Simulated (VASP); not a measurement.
# W8C9 in VASP: a series of runs, part 2 of 2

VASP 6.6.1. Earlier steps stand in the parts before.

### 3 Single point, PBE+D3(BJ)

INCAR

```
PREC     = Accurate       # precision mode
ENCUT    = 520            # plane-wave cutoff, eV
EDIFF    = 1E-6           # SCF threshold, eV
ISMEAR   = -1             # smearing method
SIGMA    = 0.15           # smearing width, eV
LREAL    = Auto         
LASPH    = T              # aspherical terms in the spheres
NELM     = 60             # most SCF steps
ALGO     = Normal         # electronic algorithm
ISIF     = 2              # what is computed and relaxed
LWAVE    = F              # write WAVECAR
LCHARG   = F              # write CHGCAR
GGA      = PE             # functional
IVDW     = 12             # dispersion correction
NBANDS   = 88             # bands
```

KPOINTS

```
regular mesh
0
Gamma
  3 3 1
```

POSCAR

```
W8C9
1.0
    5.8331890000      0.0000000000      0.0000000000
    0.0000000000      5.6788720000      0.0000000000
    0.0000000000      0.0000000000     17.2097410000
W C
8 9
Direct
    0.0000000000      0.0000000000      0.0581066269
    0.2283827937      0.0095969763      0.1970337613
    0.0000000000      0.4999936607      0.0581066269
    0.2598578582      0.5134118184      0.2051280144
    0.5000009429      0.0000000000      0.0581066269
    0.7269265577      0.0153903803      0.1979460353
    0.5000009429      0.4999936607      0.0581066269
    0.7496585487      0.5213359273      0.2120659457
    0.4703087796      0.2585020405      0.1492236286
    0.1708670849      0.2699303665      0.2790164012
    0.4907607143      0.7675996219      0.1462485693
    0.4523254775      0.7704346920      0.2575285706
    0.9714583224      0.2495566021      0.1488110716
    0.7094575540      0.2477076433      0.3002369414
    1.0024190884      0.7516809676      0.1571377512
    0.6591591666      0.8053535984      0.3028982249
    0.7231207492      0.0321894912      0.3212250550
```

Potentials or basis: VASP PAW PBE potentials, release 64 (W_sv, C).

The run is started by

```bash
$ cat potpaw_PBE.64/W_sv/POTCAR potpaw_PBE.64/C/POTCAR > POTCAR
$ mpirun -np 1 vasp_std > vasp.out
```

OUTCAR:

```text
PREC = Accurate
   ENCUT = 520
   EDIFF = 1E-6
   ISMEAR = -1
   LREAL = Auto
   LASPH = T
   NELM = 60
   ISIF = 2
   GGA = PE
   IVDW = 12
 IVDW          = 12

 ion  position               nearest neighbor table
   1  0.000  0.000  0.058-  13 2.11  15 2.21   2 2.74   3 2.84   3 2.84   6 2.89   5 2.92   5 2.92

   2  0.228  0.010  0.197-  10 2.07  15 2.09  12 2.15   9 2.16  13 2.19  11 2.23   1 2.74   4 2.83
                             5 2.87   4 2.87   6 2.91   6 2.93
   3  0.000  0.500  0.058-  13 2.12  15 2.22   1 2.84   1 2.84   7 2.92   7 2.92   4 2.95   8 3.03

   4  0.260  0.513  0.205-  10 1.95  12 2.05   9 2.13  15 2.18  11 2.22  13 2.45   2 2.83   8 2.86
                             2 2.87   7 2.89   3 2.95   8 2.98
   5  0.500  0.000  0.058-  11 2.01   9 2.15   6 2.75   7 2.84   7 2.84   2 2.87   1 2.92   1 2.92

   6  0.727  0.015  0.198-  17 2.12  13 2.13  11 2.16  16 2.20   9 2.20  14 2.20  15 2.31  12 2.36
                             5 2.75   8 2.82   8 2.89   1 2.89   2 2.91   2 2.93
   7  0.500  0.500  0.058-   9 2.09  11 2.15   5 2.84   5 2.84   4 2.89   3 2.92   3 2.92   8 3.03

   8  0.750  0.521  0.212-  14 2.18  15 2.19  13 2.29  16 2.31  11 2.35  12 2.37   9 2.46   6 2.82
                             4 2.86   6 2.89   4 2.98   7 3.03   3 3.03
   9  0.470  0.259  0.149-   7 2.09   4 2.13   5 2.15   2 2.16   6 2.20   8 2.46
  10  0.171  0.270  0.279-   4 1.95   2 2.07
  11  0.491  0.768  0.146-  12 1.93   5 2.01   7 2.15   6 2.16   4 2.22   2 2.23   8 2.35
  12  0.452  0.770  0.258-  16 1.45  11 1.93   4 2.05   2 2.15   6 2.36   8 2.37
  13  0.971  0.250  0.149-   1 2.11   3 2.12   6 2.13   2 2.19   8 2.29   4 2.45
  14  0.709  0.248  0.300-  17 1.28   8 2.18   6 2.20
  15  0.002  0.752  0.157-   2 2.09   4 2.18   8 2.19   1 2.21   3 2.22   6 2.31
  16  0.659  0.805  0.303-  17 1.38  12 1.45   6 2.20   8 2.31
  17  0.723  0.032  0.321-  14 1.28  16 1.38   6 2.12

  LATTYP: Found a simple orthorhombic cell.
 ALAT       =     5.6788720000
 B/A-ratio  =     1.0271738824
 C/A-ratio  =     3.0304858077

  Lattice vectors:

 A1 = (   0.0000000000,  -5.6788720000,   0.0000000000)
 A2 = (   5.8331890000,   0.0000000000,   0.0000000000)
 A3 = (   0.0000000000,   0.0000000000,  17.2097410000)

Analysis of symmetry for initial positions (statically):
=====================================================================
[... 165 lines left out ...]
 non-spin polarized calculation
  energy-cutoff  :      520.00
  volume of cell :      570.09
 maximum number of plane-waves:     15380
 NGX is ok and might be reduce to    48

 number of electron     148.0000004 magnetization

 Free energy of the ion-electron system (eV)
  ---------------------------------------------------
  ext. energy  EPLUGINS =         0.00000000
  ---------------------------------------------------
  free energy    TOTEN  =      -166.08226271 eV

  energy without entropy =     -165.35460398  energy(sigma->0) =     -165.71843334

 E-fermi :   0.0864     XC(G=0):  -5.4758

 val. band max:        0.0492454882   @ k =   0.0000   0.3333   0.0000
 cond. band min:       0.0977499734   @ k =   0.3333   0.3333   0.0000
 fundamental gap:      0.0485044851
 Fermi energy:         0.0863722435

 k-point     1 :       0.0000    0.0000    0.0000
  band No.  band energies     occupation
      1     -74.8280      2.00000
      2     -74.4692      2.00000
      3     -74.4256      2.00000
      4     -74.3402      2.00000
      5     -74.2713      2.00000
      6     -74.2146      2.00000
[... 434 lines left out ...]
     85       1.7689      0.00003
     86       1.9208      0.00001
 [bands above 86 left out]

------------------------ aborting loop because EDIFF is reached ----------------------------------------

 Edisp (eV)   -4.35861

 E8    (eV) :    -2.0516

  FORCE on cell =-STRESS in cart. coord.  units (eV):
  Direction    XX          YY          ZZ          XY          YZ          ZX
  --------------------------------------------------------------------------------------
  -------------------------------------------------------------------------------------
  Total     -13.61394    -5.61292    -1.53382     4.25129    -3.85156     3.06371
  in kB     -38.26060   -15.77454    -4.31063    11.94782   -10.82443     8.61024
  external pressure =      -19.45 kB  Pullay stress =        0.00 kB

 VOLUME and BASIS-vectors are now :
 -----------------------------------------------------------------------------
  energy-cutoff  :      520.00
  volume of cell :      570.09
      direct lattice vectors                 reciprocal lattice vectors
     5.833189000  0.000000000  0.000000000     0.171432813  0.000000000  0.000000000
     0.000000000  5.678872000  0.000000000     0.000000000  0.176091308  0.000000000
     0.000000000  0.000000000 17.209741000     0.000000000  0.000000000  0.058106627

 POSITION                                       TOTAL-FORCE (eV/Angst)
 -----------------------------------------------------------------------------------
      0.00000      0.00000      1.00000        -0.537796      0.079007     -0.195769
      1.33220      0.05450      3.39090         0.541163      1.225639      1.520846
      0.00000      2.83940      1.00000        -0.151016      0.269947      1.658235
      1.51580      2.91560      3.53020        -1.730005     -1.181086     -0.953942
      2.91660      0.00000      1.00000        -0.525040      0.954862     -0.851480
      4.24030      0.08740      3.40660         1.064089      0.050831     -1.087096
[... 9 lines left out ...]
      3.84500      4.57350      5.21280         0.528015     -1.393044     -0.929276
      4.21810      0.18280      5.52820        -0.519160      0.055794      1.008868
 -----------------------------------------------------------------------------------
    total drift:                                0.007287      0.018999     -0.004713

  FREE ENERGIE OF THE ION-ELECTRON SYSTEM (eV)
  ---------------------------------------------------
  free  energy   TOTEN  =      -170.4408697223 eV

  energy  without entropy=     -169.7132109982  energy(sigma->0) =     -170.07704036
```

OSZICAR:

```text
N       E                     dE             d eps       ncg     rms          rms(c)
DAV:   1     0.165002458296E+04    0.16500E+04   -0.85994E+04  1064   0.154E+03
DAV:   2    -0.741648007668E+02   -0.17242E+04   -0.16889E+04  1016   0.450E+02
DAV:   3    -0.186802351003E+03   -0.11264E+03   -0.10956E+03  1056   0.110E+02
[... 22 lines left out ...]
DAV:  26    -0.166082233055E+03   -0.42309E-04   -0.15073E-06   688   0.372E-03    0.130E-03
DAV:  27    -0.166082252918E+03   -0.19863E-04   -0.77180E-07   640   0.224E-03    0.841E-04
DAV:  28    -0.166082259451E+03   -0.65335E-05   -0.33256E-07   600   0.143E-03    0.411E-04
DAV:  29    -0.166082261988E+03   -0.25370E-05   -0.18163E-07   568   0.902E-04    0.186E-04
DAV:  30    -0.166082262706E+03   -0.71819E-06   -0.90520E-08   560   0.586E-04
   1 F= -.17044087E+03 E0= -.17007704E+03  d E =-.727659E+00
```

stdout:

```text
POSCAR found type information on POSCAR W C
 POSCAR found :  2 types and      17 ions
 scaLAPACK will be used
 LDA part: xc-table for (Slater+PW92), standard interpolation
 POSCAR, INCAR and KPOINTS ok, starting setup
 FFT: planning ... GRIDC
 FFT: planning ... GRID_SOFT
 FFT: planning ... GRID
 WAVECAR not read
 entering main loop
```

Run time: 7.2 min. Hardware: 1 thread of Intel Xeon 6975P-C (Granite Rapids), shared host; peak memory 0.6 GiB.

What came out:

- Free energy: -170.4409 eV
- Largest force: 2.302 eV/Å
- Band gap on the k mesh: zero (bands 74 and 75 overlap by 0.18 eV)
- Dispersion energy per atom: -0.256 eV

Forces in eV/Å, atoms in the order of the input:
```
W   -0.538  0.079 -0.196
W    0.541  1.226  1.521
W   -0.151  0.270  1.658
W   -1.730 -1.181 -0.954
W   -0.525  0.955 -0.851
W    1.064  0.051 -1.087
W    0.092  0.390  0.668
W   -0.220 -1.236  0.147
C    0.792  0.095 -0.262
C   -0.027 -0.192 -0.136
C    0.893 -1.204 -0.563
C    0.496  0.229  1.301
C   -0.335  0.771 -0.453
C    0.500  1.456 -0.609
C   -0.862 -0.370 -0.264
C    0.528 -1.393 -0.929
C   -0.519  0.056  1.009
```

Levels at points of the mesh, in eV from the Fermi level:
| k point | band 72 | band 73 | band 74 | band 75 | band 76 | band 77 |
| --- | --- | --- | --- | --- | --- | --- |
| (0.00, 0.00, 0.00) | -0.34 | -0.27 | 0.14 | 0.37 | 0.67 | 0.86 |

Caveat: the k points lie up to 0.37 Å⁻¹ apart; the atoms stand as in a frame of molecular dynamics; there is no dipole correction, which matters where the two faces differ; spin-orbit coupling is left out, which moves the levels of the heavy elements.

### 4 Single point, PBE+D3(BJ)

INCAR

```
SYSTEM = W8C9
ALGO = Normal
EDIFF = 1E-7
ENCUT = 520
GGA = PE
ISIF = 2
ISMEAR = -1
IVDW = 12
LASPH = .True.
LCHARG = .False.
LREAL = Auto
LWAVE = .False.
NBANDS = 88
NELM = 100
PREC = Accurate
SIGMA = 0.15
```

KPOINTS

```
k-points
0
Gamma
  3 3 1
  0 0 0
```

POSCAR

```
W8C9
1.0
    5.8331890000      0.0000000000      0.0000000000
    0.0000000000      5.6788720000      0.0000000000
    0.0000000000      0.0000000000     17.2097410000
W C
8 9
Direct
    0.0000000000      0.0000000000      0.0581066269
    0.2458346541      0.0208844292      0.2020541739
    0.0000000000      0.4999936607      0.0581066269
    0.2436574574      0.5163173250      0.1952034025
    0.5000009429      0.0000000000      0.0581066269
    0.7420640751      0.0232968801      0.1946223363
    0.5000009429      0.4999936607      0.0581066269
    0.7519557484      0.5223396477      0.2172897314
    0.4902121292      0.2637143433      0.1498976655
    0.0811048639      0.2894765017      0.2651231067
    0.5163727765      0.7513111759      0.1388457851
    0.4381651272      0.7821095457      0.2617645437
    0.9793099452      0.2699831938      0.1459406042
    0.7294294767      0.2529551643      0.2956639499
    0.9916188212      0.7694133624      0.1523265225
    0.6591077368      0.7939252725      0.2996674964
    0.6952286305      0.0428077970      0.3223523236
```

The run is started by

```bash
$ cat potpaw_PBE.64/W_sv/POTCAR potpaw_PBE.64/C/POTCAR > POTCAR
$ mpirun -np 1 vasp_std > vasp.out
```

Wall time 7.7 min (1 thread of Intel Xeon 6975P-C (Granite Rapids), shared host); peak memory 0.61 GiB.

The run converged. Its results:

```yaml
Free_energy: -170.3944 eV
Largest_force: 2.614 eV/Å
Band_gap_on_the_k_mesh: zero (bands 74 and 75 overlap by 0.16 eV)
Dispersion_energy_per_atom: -0.253 eV
```

Forces on the atoms (eV/Å):
```
W    0.226  0.710  0.001
W   -0.905  0.326 -0.670
W   -0.083  1.109  0.078
W    0.987  1.018  0.568
W   -0.450  1.047 -0.940
W   -0.380 -1.516  0.646
W    0.177 -0.433 -0.553
W   -0.607 -0.270 -1.702
C   -0.415 -0.189  0.247
C    0.444 -0.247 -0.525
C    0.199  0.681  1.042
C    0.240 -1.327 -0.037
C   -0.456 -0.697 -0.166
C   -0.683 -0.358  1.396
C    1.040 -0.506  0.540
C    0.368  2.525  0.567
C    0.298 -1.875 -0.491
```

Levels at points of the mesh, in eV from the Fermi level:
```
           k point  band 71  band 72  band 73  band 74  band 75  band 76  band 77  band 78
(0.00, 0.00, 0.00)    -0.59    -0.50    -0.28     0.09     0.41     0.57     0.76     0.94
```

Caveat: the k points lie up to 0.37 Å⁻¹ apart; the atoms stand as in a frame of molecular dynamics; there is no dipole correction, which matters where the two faces differ; spin-orbit coupling is left out, which moves the levels of the heavy elements.

### 5 Summary

| cell | smearing | gap on the mesh (eV) | largest force (eV/Å) |
| --- | --- | --- | --- |
| as given, atomic positions A | fermi-dirac 0.002 eV | none | 1.30 |
| as given, atomic positions B | fermi-dirac 0.15 eV | none | 2.30 |
| as given, atomic positions C | fermi-dirac 0.15 eV | none | 2.61 |

Alike in all rows: task single point; level PBE+D3(BJ); potentials or basis VASP PAW PBE potentials, release 64 (W_sv, C); no spin polarisation; k mesh 3 × 3 × 1; cutoff (eV) 520.

Caveats: all runs use coarse meshes; there is no dipole correction, which matters where the two faces differ; spin-orbit coupling is left out, which moves the levels of the heavy elements; the atoms stand as in a frame of molecular dynamics (at least some runs).

Absolute energies hang on the potentials; compare differences alone.

The gap in the log of VASP goes by the Fermi energy; the results here count the filled bands.